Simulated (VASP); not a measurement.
# Fe (Fmmm) in VASP: elastic constants with PBEsol

Aim: the elastic constants of Fe with PBEsol.

Program: VASP 6.6.1. These are calculated values, not measurements. Logs are shortened: lines on timing, memory, paths and dates and some standing lists are left out, and cuts for length are marked.

## Step 1: The cell of the first run

The structure is orthorhombic, space group Fmmm (No. 69). Conventional cell: a = 2.997 Å, b = 3.883 Å, c = 3.930 Å, α = 90.00°, β = 90.00°, γ = 90.00°. Within 3.2 Å of Fe (site symmetry mmm) lie 14 Fe at 2.45 to 3.00 Å.

## Step 2: Elastic constants, PBEsol, collinear spin, ferromagnetic start

File INCAR:

```
SYSTEM = Fe
PREC = Accurate ; ENCUT = 600
EDIFF = 1E-8 ; ISMEAR = -1
SIGMA = 0.05 ; LREAL = .FALSE.
LASPH = .TRUE. ; NELM = 150
ALGO = Normal ; ISIF = 3
LWAVE = .FALSE. ; LCHARG = .TRUE.
ISPIN = 2 ; MAGMOM = 3
LORBIT = 11 ; LMAXMIX = 4
GGA = PS ; NBANDS = 14
IBRION = 6 ; NFREE = 2
POTIM = 0.015 ; NSW = 1
```

File KPOINTS:

```
regular mesh
0
G
  12 12 12
  0 0 0
```

File POSCAR:

```
Fe
1.0
    0.0000000000      1.9417396906      1.9651051623
    1.4984397099      0.0000000000      1.9651051623
    1.4984397099      1.9417396906      0.0000000000
Fe
1
Direct
    0.0000000000      0.0000000000      0.0000000000
```

Potentials or basis: VASP PAW PBE potentials, release 64 (Fe).

The run is started by

```
cat potpaw_PBE.64/Fe/POTCAR > POTCAR
mpirun -np 1 vasp_std > vasp.out
```

OUTCAR:

```text
SYSTEM = Fe
   PREC = Accurate
   ENCUT = 600
   EDIFF = 1E-8
   ISMEAR = -1
   LREAL = .FALSE.
   LASPH = .TRUE.
   NELM = 150
   ISIF = 3
   ISPIN = 2
   LORBIT = 11
   GGA = PS
   IBRION = 6
   NFREE = 2
   POTIM = 0.015
   NSW = 1

 ion  position               nearest neighbor table
   1  0.000  0.000  0.000-

  LATTYP: Found a face centered orthorhombic cell.
 ALAT       =     2.9968794198
 B/A-ratio  =     1.2958410524
 C/A-ratio  =     1.3114342535

  Lattice vectors:

 A1 = (   0.0000000000,   1.9417396906,   1.9651051623)
 A2 = (   1.4984397099,   0.0000000000,   1.9651051623)
 A3 = (   1.4984397099,   1.9417396906,   0.0000000000)

Analysis of symmetry for initial positions (statically):
=====================================================================
 Subroutine PRICEL returns:
 Original cell was already a primitive cell.

 Routine SETGRP: Setting up the symmetry group for a
 face centered orthorhombic supercell.

 Subroutine GETGRP returns: Found  8 space group operations
 (whereof  8 operations were pure point group operations)
 out of a pool of  8 trial point group operations.

The static configuration has the point symmetry D_2h.

Analysis of symmetry for dynamics (positions and initial velocities):
=====================================================================
 Subroutine PRICEL returns:
 Original cell was already a primitive cell.

 Routine SETGRP: Setting up the symmetry group for a
 face centered orthorhombic supercell.

 Subroutine GETGRP returns: Found  8 space group operations
 (whereof  8 operations were pure point group operations)
 out of a pool of  8 trial point group operations.

The dynamic configuration has the point symmetry D_2h.

Analysis of structural, dynamic, and magnetic symmetry:
=====================================================================
 Subroutine PRICEL returns:
 Original cell was already a primitive cell.

 Routine SETGRP: Setting up the symmetry group for a
 face centered orthorhombic supercell.

 Subroutine GETGRP returns: Found  8 space group operations
 (whereof  8 operations were pure point group operations)
 out of a pool of  8 trial point group operations.

The overall configuration has the point symmetry D_2h.

 Subroutine INISYM returns: Found  8 space group operations
 (whereof  8 operations are pure point group operations),
 and found     1 'primitive' translations

----------------------------------------------------------------------------------------

                                     Primitive cell

  volume of cell :      11.4353

  direct lattice vectors                    reciprocal lattice vectors
     0.000000000  1.941739691  1.965105162    -0.333680426  0.257501045  0.254439309
     1.498439710  0.000000000  1.965105162     0.333680426 -0.257501045  0.254439309
     1.498439710  1.941739691  0.000000000     0.333680426  0.257501045 -0.254439309

  length of vectors
     2.762605894  2.471226388  2.452687218     0.492329947  0.492329947  0.492329947

  position of ions in fractional coordinates (direct lattice)
     0.000000000  0.000000000  0.000000000

  ion indices of the primitive-cell ions
   primitive index   ion index
                 1           1

----------------------------------------------------------------------------------------

 KPOINTS: regular mesh

Automatic generation of k-mesh.
 Grid dimensions read from file:
 generate k-points for:   12   12   12

 Generating k-lattice:

[... 113 lines left out ...]

  FORCE on cell =-STRESS in cart. coord.  units (eV):
  Direction    XX          YY          ZZ          XY          YZ          ZX
  --------------------------------------------------------------------------------------
  -------------------------------------------------------------------------------------
  Total       -1.0308136     -0.3997257     -0.5535923      0.0000000      0.0000000      0.0000000
  in kB     -144.4257522    -56.0049778    -77.5629851      0.0000000      0.0000000      0.0000000
  external PRESSURE =     -92.6645717 kB  Pullay stress =       0.0000000 kB
[... 86 lines left out ...]
  FREE ENERGIE OF THE ION-ELECTRON SYSTEM (eV)
  ---------------------------------------------------
  free  energy   TOTEN  =        -8.8996508841 eV

  energy  without entropy=       -8.8915883528  energy(sigma->0) =       -8.89561962

[... ionic steps 4 to 16 ...]

--------------------------------------- Ionic step       17  -------------------------------------------

 number of electron       7.9999999 magnetization       2.2448456

------------------------ aborting loop because EDIFF is reached ----------------------------------------
[... 65 lines left out ...]
--------------------------------------- Ionic step       19  -------------------------------------------

 number of electron       8.0000000 magnetization       2.2448216

 Free energy of the ion-electron system (eV)
  ---------------------------------------------------
  ext. energy  EPLUGINS =         0.00000000
  ---------------------------------------------------
  free energy    TOTEN  =        -8.88573294 eV

  energy without entropy =       -8.87820060  energy(sigma->0) =       -8.88196677

 E-fermi :   5.6081     XC(G=0): -13.2387

 val. band max:        5.6026931587   @ k =  -0.4167   0.1667   0.1667
 cond. band min:       5.6094214454   @ k =  -0.3333   0.2500   0.1667
 fundamental gap:      0.0067282866
 Fermi energy:         5.6080852442

 spin component 1

 k-point     1 :       0.0000    0.0000    0.0000
  band No.  band energies     occupation
      1      -2.8855      1.00000
      2       3.1319      1.00000
      3       3.2249      1.00000
      4       3.5597      1.00000
      5       4.2986      1.00000
      6       4.6946      1.00000
      7      29.3831      0.00000
      8      30.8617      0.00000
      9      31.1238      0.00000
     10      35.0575      0.00000
     11      36.1249      0.00000
     12      36.3702      0.00000
     13      36.8660      0.00000
     14      36.9549      0.00000
[... 379 lines left out ...]
      3       3.4966      1.00000
      4       4.3996      1.00000
      5       5.0905      0.99997
      6       8.6071      0.00000
      7      12.7329      0.00000
      8      19.8638      0.00000
      9      25.4248      0.00000
     10      31.9057      0.00000
     11      35.5823      0.00000
     12      38.3457      0.00000
     13      43.7034      0.00000
     14      46.4285      0.00000

 [... further k-points ...]

 spin component 2

 k-point     1 :       0.0000    0.0000    0.0000
  band No.  band energies     occupation
      1      -2.6175      1.00000
      2       5.0433      0.99999
      3       5.1806      0.99981
      4       5.6735      0.21265
      5       6.8707      0.00000
      6       7.4628      0.00000
      7      29.2719      0.00000
      8      30.7999      0.00000
      9      31.0922      0.00000
     10      35.4967      0.00000
     11      36.2717      0.00000
     12      37.3718      0.00000
     13      37.6116      0.00000
     14      37.7000      0.00000
[... 419 lines left out ...]
  FREE ENERGIE OF THE ION-ELECTRON SYSTEM (eV)
  ---------------------------------------------------
  free  energy   TOTEN  =        -8.8857329437 eV

  energy  without entropy=       -8.8782005982  energy(sigma->0) =       -8.88196677

 INTERNAL STRAIN TENSORS FROM STRAINED CELLS
 ============================================

 INTERNAL STRAIN TENSOR FOR ION    1 for displacements in x,y,z  (eV/Angst):
          X           Y           Z          XY          YZ          ZX
  --------------------------------------------------------------------------------
  x    -0.00000    -0.00000     0.00000     0.00000    -0.00000     0.00000
  y     0.00000     0.00000     0.00000     0.00000     0.00000     0.00000
  z     0.00000     0.00000     0.00000     0.00000    -0.00000     0.00000

 INTERNAL STRAIN TENSORS FROM DISPLACED ATOMS
 ============================================

 INTERNAL STRAIN TENSOR FOR ION    1 for displacements in x,y,z  (eV/Angst):
          X           Y           Z          XY          YZ          ZX
  --------------------------------------------------------------------------------
  x     0.00000     0.00000     0.00000     0.00000     0.00000     0.00000
  y     0.00000     0.00000     0.00000     0.00000     0.00000     0.00000
  z     0.00000     0.00000     0.00000     0.00000     0.00000     0.00000

 Eigenvectors and eigenvalues of the dynamical matrix
 ----------------------------------------------------

   1 f  =    0.000000 THz     0.000000 2PiTHz    0.000000 cm-1     0.000000 meV
             X         Y         Z           dx          dy          dz
      0.000000  0.000000  0.000000     0.000000    1.000000    0.000000

   2 f  =    0.000000 THz     0.000000 2PiTHz    0.000000 cm-1     0.000000 meV
             X         Y         Z           dx          dy          dz
      0.000000  0.000000  0.000000     0.000000    0.000000    1.000000

   3 f/i=    0.000000 THz     0.000000 2PiTHz    0.000000 cm-1     0.000000 meV
             X         Y         Z           dx          dy          dz
      0.000000  0.000000  0.000000     1.000000    0.000000    0.000000

--------------------------------------------------------------------------------------------------------

 ELASTIC MODULI CONTR FROM IONIC RELAXATION (kBar)
 Direction    XX          YY          ZZ          XY          YZ          ZX
 --------------------------------------------------------------------------------
 XX           0.0000      0.0000      0.0000      0.0000      0.0000      0.0000
 YY           0.0000      0.0000      0.0000      0.0000      0.0000      0.0000
 ZZ           0.0000      0.0000      0.0000      0.0000      0.0000      0.0000
 XY           0.0000      0.0000      0.0000      0.0000      0.0000      0.0000
 YZ           0.0000      0.0000      0.0000      0.0000      0.0000      0.0000
 ZX           0.0000      0.0000      0.0000      0.0000      0.0000      0.0000
 --------------------------------------------------------------------------------

 TOTAL ELASTIC MODULI (kBar)
 Direction    XX          YY          ZZ          XY          YZ          ZX
 --------------------------------------------------------------------------------
 XX        2079.3657   1449.9426   1319.0270     -0.0000      0.0000      0.0000
 YY        1449.9426   2926.4718   1160.5463     -0.0000      0.0000      0.0000
 ZZ        1319.0270   1160.5463   2889.4830      0.0000      0.0000      0.0000
 XY          -0.0000     -0.0000      0.0000   1035.6274      0.0000      0.0000
 YZ           0.0000      0.0000      0.0000      0.0000    955.8209     -0.0000
 ZX           0.0000      0.0000      0.0000      0.0000     -0.0000    816.3006
 --------------------------------------------------------------------------------

 total charge

# of ion       s       p       d       tot
------------------------------------------
    1        0.489   0.540   6.231   7.260

 magnetization (x)

# of ion       s       p       d       tot
------------------------------------------
    1       -0.013  -0.050   2.297   2.234
```

It took 39 min on 1 thread of Oxide Virtual Turin-like, shared host; peak memory 0.34 GiB.

Results:

| Item | Value |
| --- | --- |
| Net moment | 2.24 μB per cell |
| Site moments | Fe +2.23 μB |
| Valence electrons inside the program's atomic spheres | Fe 7.26 |
| Voigt bulk modulus | 166 GPa |

Elastic tensor in Voigt notation (GPa, in the Cartesian axes of the cell as first typed):
```
193 135 121   0   0   0
135 287 109   0   0   0
121 109 281   0   0   0
  0   0   0  96   0   0
  0   0   0   0  82   0
  0   0   0   0   0 104
```

Clamped-ion elastic tensor (GPa):
```
193 135 121   0   0   0
135 287 109   0   0   0
121 109 281   0   0   0
  0   0   0  96   0   0
  0   0   0   0  82   0
  0   0   0   0   0 104
```

On the elastic constants: the pressures along x, y and z are −14.4, −5.6 and −7.8 GPa, from the first "in kB" line of OUTCAR. VASP's IBRION = 6 tables leave the pressure out of the nine constants of the upper-left block (C11, C12, …, C33). This is a convention, and it matters only for a stressed cell: the moduli and the test of stability need the slopes of stress against strain, which include it. So each of those nine had the mean of the pressures along its two axes added, and the others, such as C44, are unchanged. For a stress that isn't hydrostatic this is approximate, and the constants may still be off by about 8.8 GPa. That makes C11 193 GPa in place of 208, and the Voigt bulk modulus 166 GPa in place of 175. The table in the OUTCAR excerpt is as VASP printed it.

Caveat: the cell is under stress, which shifts elastic constants; the PAW data sets were made with another functional, which shifts forces and pressure a little.
